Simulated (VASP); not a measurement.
# Re (Fm-3m) in VASP: a series of runs, part 2 of 2

VASP 6.6.1.

## 3. Single point, PBEsol

This run uses another cell than the first one, of 14.61 Å³/atom.

Input file INCAR:

```
SYSTEM = Re
ALGO     = Normal         ! electronic algorithm
EDIFF    = 1E-6           ! SCF threshold, eV
ENCUT    = 600            ! plane-wave cutoff, eV
GGA      = PS             ! functional
GGA_COMPAT= .FALSE.      
ISIF     = 2              ! what is computed and relaxed
ISMEAR   = -1             ! smearing method
LASPH    = .TRUE.         ! aspherical terms in the spheres
LCHARG   = .TRUE.         ! write CHGCAR
LELF     = .TRUE.         ! ELF
LREAL    = .FALSE.        ! projectors in reciprocal space
LVHAR    = .TRUE.       
LWAVE    = .FALSE.        ! write WAVECAR
NBANDS   = 10             ! bands
NELM     = 120            ! most SCF steps
PREC     = Accurate       ! precision mode
SIGMA    = 0.05           ! smearing width, eV
```

Input file KPOINTS:

```
k-points
0
G
  18 18 18
  0 0 0
```

Input file POSCAR:

```
Re
1.0
    0.0000000000      1.9403290566      1.9403290566
    1.9403290566      0.0000000000      1.9403290566
    1.9403290566      1.9403290566      0.0000000000
Re
1
Direct
    0.0000000000      0.0000000000      0.0000000000
```

Potentials or basis: VASP PAW PBE potentials, release 64 (Re).

Launch:

```console
cat potpaw_PBE.64/Re/POTCAR > POTCAR
mpirun -np 1 vasp_std > vasp.out
```

OUTCAR:

```text
SYSTEM = Re
   EDIFF = 1E-6
   ENCUT = 600
   GGA = PS
   ISIF = 2
   ISMEAR = -1
   LASPH = .TRUE.
   LREAL = .FALSE.
   NELM = 120
   PREC = Accurate

 ion  position               nearest neighbor table
   1  0.000  0.000  0.000-

  LATTYP: Found a face centered cubic cell.
 ALAT       =     3.8806581132

  Lattice vectors:

 A1 = (   0.0000000000,   1.9403290566,   1.9403290566)
 A2 = (   1.9403290566,   0.0000000000,   1.9403290566)
 A3 = (   1.9403290566,   1.9403290566,   0.0000000000)

Analysis of symmetry for initial positions (statically):
=====================================================================
 Subroutine PRICEL returns:
 Original cell was already a primitive cell.

 Routine SETGRP: Setting up the symmetry group for a
 face centered cubic supercell.

 Subroutine GETGRP returns: Found 48 space group operations
 (whereof 48 operations were pure point group operations)
 out of a pool of 48 trial point group operations.

The static configuration has the point symmetry O_h .

Analysis of symmetry for dynamics (positions and initial velocities):
=====================================================================
 Subroutine PRICEL returns:
 Original cell was already a primitive cell.

 Routine SETGRP: Setting up the symmetry group for a
 face centered cubic supercell.

 Subroutine GETGRP returns: Found 48 space group operations
 (whereof 48 operations were pure point group operations)
 out of a pool of 48 trial point group operations.

The dynamic configuration has the point symmetry O_h .

 Subroutine INISYM returns: Found 48 space group operations
 (whereof 48 operations are pure point group operations),
 and found     1 'primitive' translations

----------------------------------------------------------------------------------------

                                     Primitive cell

  volume of cell :      14.6102

  direct lattice vectors                    reciprocal lattice vectors
     0.000000000  1.940329057  1.940329057    -0.257688251  0.257688251  0.257688251
     1.940329057  0.000000000  1.940329057     0.257688251 -0.257688251  0.257688251
     1.940329057  1.940329057  0.000000000     0.257688251  0.257688251 -0.257688251

  length of vectors
     2.744039667  2.744039667  2.744039667     0.446329142  0.446329142  0.446329142

  position of ions in fractional coordinates (direct lattice)
     0.000000000  0.000000000  0.000000000

  ion indices of the primitive-cell ions
   primitive index   ion index
                 1           1

----------------------------------------------------------------------------------------

 KPOINTS: k-points

Automatic generation of k-mesh.
 Grid dimensions read from file:
 generate k-points for:   18   18   18

 Generating k-lattice:

  Cartesian coordinates                     Fractional coordinates (reciprocal lattice)
    -0.014316014  0.014316014  0.014316014     0.055555556  0.000000000  0.000000000
     0.014316014 -0.014316014  0.014316014     0.000000000  0.055555556  0.000000000
     0.014316014  0.014316014 -0.014316014     0.000000000  0.000000000  0.055555556

  Length of vectors
     0.024796063  0.024796063  0.024796063

  Shift w.r.t. Gamma in fractional coordinates (k-lattice)
     0.000000000  0.000000000  0.000000000

 Subroutine IBZKPT returns following result:
 ===========================================

 Found    195 irreducible k-points:

 Following reciprocal coordinates:
            Coordinates               Weight
  0.000000  0.000000  0.000000      1.000000
  0.055556  0.000000  0.000000      8.000000
  0.111111  0.000000  0.000000      8.000000
  0.166667  0.000000  0.000000      8.000000
  0.222222  0.000000  0.000000      8.000000
  0.277778  0.000000  0.000000      8.000000
[... 16 lines left out ...]
 -0.277778  0.055556  0.000000     24.000000
 -0.222222  0.055556  0.000000     24.000000
 [... further k-points ...]
   k-points           NKPTS =    195   k-points in BZ     NKDIM =    195   number of bands    NBANDS=     10
   number of dos      NEDOS =    301   number of ions     NIONS =      1
   total plane-waves  NPLWV =  13824
   dimension x,y,z NGX =    24 NGY =   24 NGZ =   24
   dimension x,y,z NGXF=    48 NGYF=   48 NGZF=   48
   ions per type =               1
   NGX,Y,Z   is equivalent  to a cutoff of  14.54, 14.54, 14.54 a.u.
   NGXF,Y,Z  is equivalent  to a cutoff of  29.08, 29.08, 29.08 a.u.
 SYSTEM =  Re
   PREC   = accura    normal or accurate (medium, high low for compatibility)
   ISTART =      0    job   : 0-new  1-cont  2-samecut
   ICHARG =      2    charge: 1-file 2-atom 10-const
   ISPIN  =      1    spin polarized calculation?
   LNONCOLLINEAR =      F non collinear calculations
   LSORBIT =      F    spin-orbit coupling
   LASPH  =      T    aspherical Exc in radial PAW
   ENCUT  =  600.0 eV  44.10 Ry    6.64 a.u.   5.48  5.48  5.48*2*pi/ulx,y,z
   NELM   =    120;   NELMIN=  2; NELMDL= -5     # of ELM steps
   EDIFF  = 0.1E-05   stopping-criterion for ELM
   LREAL  =      F    real-space projection
   EDIFFG = 0.1E-04   stopping-criterion for IOM
   NSW    =      0    number of steps for IOM
   IBRION =     -1    ionic relax: 0-MD 1-quasi-New 2-CG
   NFREE  =      0    steps in history (QN), initial steepest desc. (CG)
   ISIF   =      2    stress and relaxation
   ISYM   =      2    0-nonsym 1-usesym 2-fastsym
   POTIM  = 0.5000    time-step for ionic-motion
   TEBEG  =    0.0;   TEEND  =   0.0 temperature during run
   PSTRESS=    0.0 pullay stress
   NELECT =       7.0000    total number of electrons
   NUPDOWN=      -1.0000    fix difference up-down
   EMIN   =  10.00;   EMAX   =-10.00  energy-range for DOS
   EFERMI =   0.00;   METHOD = LEGACY
   ISMEAR =    -1;   SIGMA  =   0.05  broadening in eV -4-tet -1-fermi 0-gaus
   EFERMI_NEDOS =   21; number of points for ismear=-14 and -15
   IALGO  =     38    algorithm
   IMIX   =      4    mixing-type and parameters
     AMIX     =   0.40;   BMIX     =  1.00
     AMIX_MAG =   1.60;   BMIX_MAG =  1.00
  volume/ion in A,a.u.               =      14.61        98.59
  Fermi-wavevector in a.u.,A,eV,Ry     =   1.281019  2.420774 22.327281  1.641009
  Thomas-Fermi vector in A             =   2.413413
   LORBIT       =      0    0 simple, 1 ext, 2 COOP (PROOUT), +10 PAW based schemes
   GGA     = PS    functional components
   LHFCALC =     F    Hartree Fock is set to
   AEXX    =    0.0000 exact exchange contribution
   IVDW    =     0    specifies the selected vdW correction
   LEPSILON=     F    determine dielectric tensor
   LRPA    =     F    only Hartree local field effects (RPA)
 non-spin polarized calculation
  energy-cutoff  :      600.00
  volume of cell :       14.61
 maximum number of plane-waves:       531
 NGX is ok and might be reduce to    24

 number of electron       7.0000000 magnetization

 Free energy of the ion-electron system (eV)
  ---------------------------------------------------
  ext. energy  EPLUGINS =         0.00000000
  ---------------------------------------------------
  free energy    TOTEN  =       -13.30452608 eV

  energy without entropy =      -13.29727870  energy(sigma->0) =      -13.30090239

 E-fermi :   8.0680     XC(G=0): -13.8594

 val. band max:        8.0570324306   @ k =  -0.3889   0.4444   0.0556
 cond. band min:       8.0979081216   @ k =  -0.3333   0.2778   0.0000
 fundamental gap:      0.0408756910
 Fermi energy:         8.0679812015

 k-point     1 :       0.0000    0.0000    0.0000
  band No.  band energies     occupation
      1      -2.1388      2.00000
      2       6.1348      2.00000
      3       6.1348      2.00000
      4       6.1348      2.00000
      5       9.3580      0.00000
      6       9.3580      0.00000
      7      22.0353      0.00000
      8      27.7069      0.00000
      9      27.7069      0.00000
     10      27.7069      0.00000
[... 287 lines left out ...]
 k-point    24 :      -0.2222    0.0556    0.0000
  band No.  band energies     occupation
      1       0.1901      2.00000
      2       5.1657      2.00000
      3       6.5987      2.00000
      4       6.7346      2.00000
      5       8.9172      0.00000
      6       9.9857      0.00000
      7      22.4356      0.00000
      8      25.9764      0.00000
      9      30.7018      0.00000
     10      32.0111      0.00000

 [... further k-points ...]

------------------------ aborting loop because EDIFF is reached ----------------------------------------

  FORCE on cell =-STRESS in cart. coord.  units (eV):
  Direction    XX          YY          ZZ          XY          YZ          ZX
  --------------------------------------------------------------------------------------
  -------------------------------------------------------------------------------------
  Total        0.0033315      0.0033315      0.0033315      0.0000000      0.0000000      0.0000000
  in kB        0.3653373      0.3653373      0.3653373      0.0000000      0.0000000      0.0000000
  external PRESSURE =       0.3653373 kB  Pullay stress =       0.0000000 kB

 VOLUME and BASIS-vectors are now :
 -----------------------------------------------------------------------------
  energy-cutoff  :      600.00
  volume of cell :       14.61
      direct lattice vectors                 reciprocal lattice vectors
     0.000000000  1.940329057  1.940329057    -0.257688251  0.257688251  0.257688251
     1.940329057  0.000000000  1.940329057     0.257688251 -0.257688251  0.257688251
     1.940329057  1.940329057  0.000000000     0.257688251  0.257688251 -0.257688251

 POSITION                                       TOTAL-FORCE (eV/Angst)
 -----------------------------------------------------------------------------------
      0.00000      0.00000      0.00000         0.000000      0.000000      0.000000
 -----------------------------------------------------------------------------------
    total drift:                               -0.000000      0.000000     -0.000000

  FREE ENERGIE OF THE ION-ELECTRON SYSTEM (eV)
  ---------------------------------------------------
  free  energy   TOTEN  =       -13.3045260829 eV

  energy  without entropy=      -13.2972787031  energy(sigma->0) =      -13.30090239
```

It took 21 s on 1 thread of Intel Xeon 8481C, shared host; peak memory 0.17 GiB.

What came out:

```yaml
Free_energy: -13.3045 eV
Pressure: 0.0 GPa
Band_gap_on_the_k_mesh: zero (an odd number of electrons rules out a gap without spin polarisation)
```

Caveat: the PAW data sets were made with another functional, which shifts forces and pressure a little; spin-orbit coupling is left out, which moves the levels of the heavy elements.

The gap in the log of VASP goes by the Fermi energy; the results here count the filled bands.